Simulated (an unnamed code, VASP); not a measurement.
Two plane-wave programs on MgCd2SO2

Contents of INCAR:

```
SYSTEM = MgCd2SO2
PREC = Accurate ; ENCUT = 600
EDIFF = 1E-7 ; ISMEAR = 0
SIGMA = 0.1 ; LREAL = .False.
LASPH = .True. ; NELM = 80
ALGO = Normal ; ISIF = 3
LWAVE = .False. ; LCHARG = .False.
GGA = PE ; IBRION = 2
NSW = 90 ; EDIFFG = -0.04
```

Contents of KPOINTS:

```
regular mesh
0
Gamma
  4 4 4
  0 0 0
```

The input POSCAR:

```
MgCd2SO2
1.0
   -2.8338795100      2.8338795100      3.6877217800
    2.8338795100     -2.8338795100      3.6877217800
    2.8338795100      2.8338795100     -3.6877217800
Mg Cd S O
1 2 1 2
Direct
    0.5000000000      0.5000000000      0.0000000000
    0.7500000000      0.2500000000      0.5000000000
    0.2500000000      0.7500000000      0.5000000000
    0.0000000000      0.0000000000      0.0000000000
    0.1960969000      0.1960969000      0.0000000000
    0.8039031000      0.8039031000      0.0000000000
```

Input for the unnamed code:

```yaml
crystal:
  lattice:
    - [-2.83387951, 2.83387951, 3.68772178]
    - [2.83387951, -2.83387951, 3.68772178]
    - [2.83387951, 2.83387951, -3.68772178]
  atoms:
    - { symbol: Mg, position: [0.5, 0.5, 0.0] }
    - { symbol: Cd, position: [0.75, 0.25, 0.5] }
    - { symbol: Cd, position: [0.25, 0.75, 0.5] }
    - { symbol: S, position: [0.0, 0.0, 0.0] }
    - { symbol: O, position: [0.1960969, 0.1960969, 0.0] }
    - { symbol: O, position: [0.8039031, 0.8039031, 0.0] }
basis:
  ecutwfc: 420
kpoints:
  mp_grid: { grid: [4, 4, 4] }
hamiltonian:
  xc: pbe
scf:
  occupations: { method: gaussian, width: 0.1 }
  lower_state_search: "off"
output:
  forces: true
  stress: true
  eigenvalues: true
relax:
  adjacent_minimum: "off"
  f_tol: 0.04
  max_steps: 70
  cell: { stress_tol: 0.4 }
```

Alike in both runs: task relaxation of cell and atoms; functional PBE; k mesh 4 × 4 × 4; occupations gaussian, width 0.1 eV; no spin polarisation.

```csv
,VASP,unnamed code
version,VASP 6.6.1,unnamed code
potentials or method,"VASP PAW PBE potentials, release 64 (Mg, Cd, S, O), cutoff 600 eV","scalar-relativistic, plane waves, PAW"
valence electrons in the cell,44,68
```

The unnamed code gave:

```
gap on the k mesh at the Fermi level, each at its own relaxed structure (eV) : 0.24
relaxed volume (Å³/atom)                                                     : 16.51
relaxed cell length with the largest relative difference (Å)                 : 6.238
```

Task: What did VASP give for the same quantities?

Result: gap on the k mesh at the Fermi level, each at its own relaxed structure (eV): 0.19; relaxed volume (Å³/atom): 16.28; relaxed cell length with the largest relative difference (Å): 6.060.

VASP's potentials hold 44 valence electrons a cell and the unnamed code's 68, so a difference there can come from the potentials and not from the codes.

Noted on VASP's run: the volume moved by over 15 %.

Cost of the runs:

- unnamed code: 206 s of wall time on 1 thread of an Intel Xeon at 2.5 GHz (Skylake/Cascade Lake), started by `dft run input.yaml --threads 1 --pin off --max-ram 2560MiB --backend cpu --events-out ev --progress --plain --runs-dir out`.

Each time is that of a single run on a shared host, so it is rough. The unnamed code's time covers its whole relaxation, of 24 steps. The unnamed code was a development build. These times show the scale of the cost.
